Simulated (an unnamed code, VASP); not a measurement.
MgSn2N2: VASP beside the unnamed code

File INCAR:

```
PREC = Accurate ; ENCUT = 600
EDIFF = 1E-6 ; ISMEAR = 0
SIGMA = 0.1 ; LREAL = False
LASPH = True ; NELM = 100
ALGO = Normal ; ISIF = 3
LWAVE = False ; LCHARG = False
GGA = PE ; IBRION = 2
NSW = 90 ; EDIFFG = -0.04
```

KPOINTS

```
Automatic mesh
0
Gamma
  6 6 6
```

POSCAR

```
MgSn2N2
1.0
    2.6377034100      1.5228787700      4.6790099500
   -2.6377034100      1.5228787700      4.6790099500
    0.0000000000     -3.0457575400      4.6790099500
Mg Sn N
1 2 2
Direct
    0.0000000000      0.0000000000      0.0000000000
    0.3224968900      0.3224968900      0.3224968900
    0.6775031100      0.6775031100      0.6775031100
    0.1593553100      0.1593553100      0.1593553100
    0.8406446900      0.8406446900      0.8406446900
```

Input for the unnamed code:

```yaml
crystal:
  lattice:
    - [2.63770341, 1.52287877, 4.67900995]
    - [-2.63770341, 1.52287877, 4.67900995]
    - [0.0, -3.04575754, 4.67900995]
  atoms:
    - { symbol: Mg, position: [0.0, 0.0, 0.0] }
    - { symbol: Sn, position: [0.32249689, 0.32249689, 0.32249689] }
    - { symbol: Sn, position: [0.67750311, 0.67750311, 0.67750311] }
    - { symbol: "N", position: [0.15935531, 0.15935531, 0.15935531] }
    - { symbol: "N", position: [0.84064469, 0.84064469, 0.84064469] }
basis:
  ecutwfc: 420
kpoints:
  mp_grid: { grid: [6, 6, 6] }
hamiltonian:
  xc: pbe
scf:
  occupations: { method: gaussian, width: 0.1 }
  lower_state_search: "off"
output:
  forces: true
  stress: true
  eigenvalues: true
relax:
  adjacent_minimum: "off"
  f_tol: 0.04
  max_steps: 70
  cell: { stress_tol: 0.4 }
```

Alike in both runs: task relaxation of cell and atoms; functional PBE; k mesh 6 × 6 × 6; occupations gaussian, width 0.1 eV; no spin polarisation.

|  | VASP | unnamed code |
| --- | --- | --- |
| version | VASP 6.6.1 | unnamed code |
| potentials or method | VASP PAW PBE potentials, release 64 (Mg, Sn_d, N) | scalar-relativistic, plane waves, PAW |
| plane-wave cutoff (eV) | 600 | 420 |
| valence electrons in the cell | 40 | 48 |

The unnamed code gave:

* gap on the k mesh at the Fermi level, each at its own relaxed structure (eV): 0.76
* relaxed volume (Å³/atom): 18.19
* relaxed length of the cell vector where the two differ most in proportion (Å): 6.463

Q: Estimate VASP's values.

A: gap on the k mesh at the Fermi level, each at its own relaxed structure (eV): 0.74; relaxed volume (Å³/atom): 26.50; relaxed length of the cell vector where the two differ most in proportion (Å): 5.259.

One of these differences is far larger than is usual between the two programs; its cause wasn't traced. VASP's potentials hold 40 valence electrons a cell and the unnamed code's 48, so a difference there can come from the potentials and not from the codes.

Noted on VASP's run: the volume moved by over 15 %.

Cost of the runs:

- unnamed code: 54 s of wall time on 1 thread of an Intel Xeon 6975P-C (Granite Rapids), started by `dft run input.yaml --threads 1 --pin off --max-ram 2560MiB --backend cpu --events-out ev --progress --plain --runs-dir out`.

Each time is that of a single run on a host shared with other jobs, which can slow it. The unnamed code's time covers its whole relaxation, of 18 steps. The unnamed code was a development build. These times show the scale of the cost.
